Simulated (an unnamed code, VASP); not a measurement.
One calculation of V2Br, two programs

```
V Br
1.0
     3.81684    0.00000    0.00000
    -1.90842    3.30548    0.00000
     0.00000    0.00000    4.12118
V Br
2 1
Direct
  0.33333 0.66667 0.50000
  0.66667 0.33333 0.50000
  0.00000 0.00000 0.00000
```

Alike in both runs: task relaxation of cell and atoms; functional PBE; k mesh 6 × 6 × 4; occupations gaussian, width 0.1 eV; no spin polarisation.

|  | VASP | unnamed code |
| --- | --- | --- |
| version | VASP 6.6.1 | unnamed code |
| potentials or method | VASP PAW PBE potentials, release 64 (V_sv, Br) | scalar-relativistic, plane waves, PAW |
| plane-wave cutoff (eV) | 600 | 420 |
| valence electrons in the cell | 33 | 33 |

The unnamed code gave:

| Item | Value |
| --- | --- |
| gap on the k mesh at the Fermi level, each at its own relaxed structure (eV) | none |
| relaxed volume (Å³/atom) | 16.20 |
| relaxed length of the cell vector where the two differ most in proportion (Å) | 4.373 |

Question: Estimate VASP's values.

Answer: gap on the k mesh at the Fermi level, each at its own relaxed structure (eV): none; relaxed volume (Å³/atom): 16.23; relaxed length of the cell vector where the two differ most in proportion (Å): 4.378.

A gap of «none» marks a metal or a gap that the smearing closes.

The k mesh is coarse, so the values compare programs but aren't converged.

How long it took:

|  | VASP | unnamed code |
| --- | --- | --- |
| wall time | not given | 24 s |
| run on | 1 core | 1 thread |
| processor | Intel Xeon 8259CL | Arm Neoverse V2 |
| launch command | `mpirun -np 1 vasp_std > vasp.out` | `dft run input.yaml --threads 1 --pin off --max-ram 2560MiB --backend cpu --events-out ev --progress --plain --runs-dir out` |

Each run was timed once on a host shared with other jobs, which can slow it. The unnamed code's time covers its whole relaxation, of 14 steps. The unnamed code was a development build. These times show the scale of the cost.
